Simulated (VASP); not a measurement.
# CdSe (F-43m) in VASP: single point with PBEsol

Aim: the single point of CdSe with PBEsol.

Everything below comes from runs of VASP 6.6.1. Logs are shortened: lines on timing, memory, paths and dates and some standing lists are left out, and cuts for length are marked.

## Step 1: The cell of the first run

Symmetry: F-43m, No. 216, cubic system. Conventional cell: a = 6.080 Å, b = 6.080 Å, c = 6.080 Å, α = 90.00°, β = 90.00°, γ = 90.00°. Within 3.5 Å of Cd (site symmetry -43m) lie 4 Se at 2.63 Å. Se (site symmetry -43m) has 4 Cd at 2.63 Å within 3.5 Å.

## Step 2: Single point, PBEsol

Input file INCAR:

```
SYSTEM = CdSe
PREC = Accurate
ENCUT = 400
EDIFF = 1E-6
ISMEAR = -1
SIGMA = 0.05
LREAL = .FALSE.
LASPH = .TRUE.
NELM = 120
ALGO = Normal
ISIF = 2
LWAVE = .FALSE.
LCHARG = .FALSE.
GGA = PS
NBANDS = 36
GGA_COMPAT = .FALSE.
```

Input file KPOINTS:

```
Automatic mesh
0
G
  6 6 3
  0 0 0
```

Input file POSCAR:

```
CdSe
1.0
    3.0400000000     -3.0400000000      0.0000000000
    0.0000000000      3.0400000000     -3.0400000000
    6.0800000000      6.0800000000      6.0800000000
Cd Se
3 3
Direct
    0.0000000000      0.0000000000      0.0000000000
    0.3333330000      0.6666670000      0.3333330000
    0.6666670000      0.3333330000      0.6666670000
    0.0000000000      0.0000000000      0.2500000000
    0.3333330000      0.6666670000      0.5833330000
    0.6666670000      0.3333330000      0.9166670000
```

Potentials or basis: VASP PAW PBE potentials, release 64 (Cd, Se).

Command:

```
$ cat potpaw_PBE.64/Cd/POTCAR potpaw_PBE.64/Se/POTCAR > POTCAR
$ mpirun -np 1 vasp_std > vasp.out
```

OUTCAR:

```text
SYSTEM = CdSe
   PREC = Accurate
   ENCUT = 400
   EDIFF = 1E-6
   ISMEAR = -1
   LREAL = .FALSE.
   LASPH = .TRUE.
   NELM = 120
   ISIF = 2
   GGA = PS

 ion  position               nearest neighbor table
   1  0.000  0.000  0.000-   6 2.63   4 2.63   6 2.63   6 2.63
   2  0.333  0.667  0.333-   4 2.63   5 2.63   4 2.63   4 2.63
   3  0.667  0.333  0.667-   6 2.63   5 2.63   5 2.63   5 2.63
   4  0.000  0.000  0.250-   2 2.63   1 2.63   2 2.63   2 2.63
   5  0.333  0.667  0.583-   2 2.63   3 2.63   3 2.63   3 2.63
   6  0.667  0.333  0.917-   1 2.63   3 2.63   1 2.63   1 2.63

  LATTYP: Found a hexagonal cell.
 ALAT       =     4.2992092296
 C/A-ratio  =     2.4494897428

  Lattice vectors:

 A1 = (   3.0400000000,  -3.0400000000,   0.0000000000)
 A2 = (   0.0000000000,   3.0400000000,  -3.0400000000)
 A3 = (   6.0800000000,   6.0800000000,   6.0800000000)

Analysis of symmetry for initial positions (statically):
=====================================================================
 Subroutine PRICEL returns following result:

  LATTYP: Found a face centered cubic cell.
 ALAT       =     6.0799939200

  Lattice vectors:

 A1 = (   3.0399969600,   0.0000000000,   3.0399969600)
 A2 = (   3.0399969600,   3.0400000000,  -0.0000030400)
 A3 = (   0.0000060800,   3.0400000000,   3.0400060800)

   3 primitive cells build up your supercell.

 Routine SETGRP: Setting up the symmetry group for a
 hexagonal supercell.

 Subroutine GETGRP returns: Found  6 space group operations
 (whereof  6 operations were pure point group operations)
 out of a pool of 24 trial point group operations.

The static configuration has the point symmetry C_3v.

Analysis of symmetry for dynamics (positions and initial velocities):
=====================================================================
 Subroutine PRICEL returns following result:

  LATTYP: Found a face centered cubic cell.
 ALAT       =     6.0799939200

  Lattice vectors:

 A1 = (   3.0399969600,   0.0000000000,   3.0399969600)
 A2 = (   3.0399969600,   3.0400000000,  -0.0000030400)
 A3 = (   0.0000060800,   3.0400000000,   3.0400060800)

[... 94 lines left out ...]
   ICHARG =      2    charge: 1-file 2-atom 10-const
   ISPIN  =      1    spin polarized calculation?
   LNONCOLLINEAR =      F non collinear calculations
   LSORBIT =      F    spin-orbit coupling
   LASPH  =      T    aspherical Exc in radial PAW
   ENCUT  =  400.0 eV  29.40 Ry    5.42 a.u.   7.01  7.01 17.17*2*pi/ulx,y,z
   NELM   =    120;   NELMIN=  2; NELMDL= -5     # of ELM steps
   EDIFF  = 0.1E-05   stopping-criterion for ELM
   LREAL  =      F    real-space projection
   EDIFFG = 0.1E-04   stopping-criterion for IOM
   NSW    =      0    number of steps for IOM
   IBRION =     -1    ionic relax: 0-MD 1-quasi-New 2-CG
   NFREE  =      0    steps in history (QN), initial steepest desc. (CG)
   ISIF   =      2    stress and relaxation
   ISYM   =      2    0-nonsym 1-usesym 2-fastsym
   POTIM  = 0.5000    time-step for ionic-motion
   TEBEG  =    0.0;   TEEND  =   0.0 temperature during run
   PSTRESS=    0.0 pullay stress
   NELECT =      54.0000    total number of electrons
   NUPDOWN=      -1.0000    fix difference up-down
   EMIN   =  10.00;   EMAX   =-10.00  energy-range for DOS
   EFERMI =   0.00;   METHOD = LEGACY
   ISMEAR =    -1;   SIGMA  =   0.05  broadening in eV -4-tet -1-fermi 0-gaus
   EFERMI_NEDOS =   21; number of points for ismear=-14 and -15
   IALGO  =     38    algorithm
   IMIX   =      4    mixing-type and parameters
     AMIX     =   0.40;   BMIX     =  1.00
     AMIX_MAG =   1.60;   BMIX_MAG =  1.00
  volume/ion in A,a.u.               =      28.09       189.59
  Fermi-wavevector in a.u.,A,eV,Ry     =   1.120165  2.116805 17.072184  1.254770
  Thomas-Fermi vector in A             =   2.256810
   LORBIT       =      0    0 simple, 1 ext, 2 COOP (PROOUT), +10 PAW based schemes
   GGA     = PS    functional components
   LHFCALC =     F    Hartree Fock is set to
   AEXX    =    0.0000 exact exchange contribution
   IVDW    =     0    specifies the selected vdW correction
   LEPSILON=     F    determine dielectric tensor
   LRPA    =     F    only Hartree local field effects (RPA)
 non-spin polarized calculation
  energy-cutoff  :      400.00
  volume of cell :      168.57
 maximum number of plane-waves:      3093
   NGX = 13   NGY = 13   NGZ = 35

 number of electron      54.0000001 magnetization

 Free energy of the ion-electron system (eV)
  ---------------------------------------------------
  ext. energy  EPLUGINS =         0.00000000
  ---------------------------------------------------
  free energy    TOTEN  =       -18.51953209 eV

  energy without entropy =      -18.51935777  energy(sigma->0) =      -18.51944493

 E-fermi :   1.0985     XC(G=0):  -9.1041

 val. band max:        0.8241335208   @ k =   0.0000   0.0000   0.0000
 cond. band min:       1.3063469740   @ k =   0.0000   0.0000   0.0000
 fundamental gap:      0.4822134532
 Fermi energy:         1.0984663651

 k-point     1 :       0.0000    0.0000    0.0000
  band No.  band energies     occupation
      1     -11.8076      2.00000
      2     -11.5226      2.00000
      3     -11.5225      2.00000
      4      -7.0926      2.00000
      5      -7.0922      2.00000
      6      -7.0922      2.00000
[... 652 lines left out ...]
     35       7.4818      0.00000
     36       7.4818      0.00000

------------------------ aborting loop because EDIFF is reached ----------------------------------------

  FORCE on cell =-STRESS in cart. coord.  units (eV):
  Direction    XX          YY          ZZ          XY          YZ          ZX
  --------------------------------------------------------------------------------------
  -------------------------------------------------------------------------------------
  Total        0.0063743      0.0063743      0.0063743     -0.0130770     -0.0130770     -0.0130770
  in kB        0.0605855      0.0605855      0.0605855     -0.1242932     -0.1242932     -0.1242932
  external PRESSURE =       0.0605855 kB  Pullay stress =       0.0000000 kB

 VOLUME and BASIS-vectors are now :
 -----------------------------------------------------------------------------
  energy-cutoff  :      400.00
  volume of cell :      168.57
      direct lattice vectors                 reciprocal lattice vectors
     3.040000000 -3.040000000  0.000000000     0.219298246 -0.109649123 -0.109649123
     0.000000000  3.040000000 -3.040000000     0.109649123  0.109649123 -0.219298246
     6.080000000  6.080000000  6.080000000     0.054824561  0.054824561  0.054824561

 POSITION                                       TOTAL-FORCE (eV/Angst)
 -----------------------------------------------------------------------------------
      0.00000      0.00000      0.00000         0.000717      0.000717      0.000717
      3.04000      3.04000     -0.00000         0.000717      0.000717      0.000717
      6.08000      3.04000      3.04000         0.000717      0.000717      0.000717
      1.52000      1.52000      1.52000        -0.000717     -0.000717     -0.000717
      4.56000      4.56000      1.52000        -0.000717     -0.000717     -0.000717
      7.60000      4.56000      4.56000        -0.000717     -0.000717     -0.000717
 -----------------------------------------------------------------------------------
    total drift:                                0.000002      0.000002      0.000003

  FREE ENERGIE OF THE ION-ELECTRON SYSTEM (eV)
  ---------------------------------------------------
  free  energy   TOTEN  =       -18.5195320936 eV

  energy  without entropy=      -18.5193577726  energy(sigma->0) =      -18.51944493
```

Run time: 2 min. Hardware: 1 thread of Intel Xeon 8481C, shared host; peak memory 0.24 GiB.

Results:

```yaml
Free_energy: -18.5195 eV
Pressure: 0.0 GPa
Band_gap_on_the_k_mesh: 0.48 eV
```

Caveat: semilocal functionals underestimate gaps, and a narrow one can read as zero; the PAW data sets were made with another functional, which shifts forces and pressure a little.
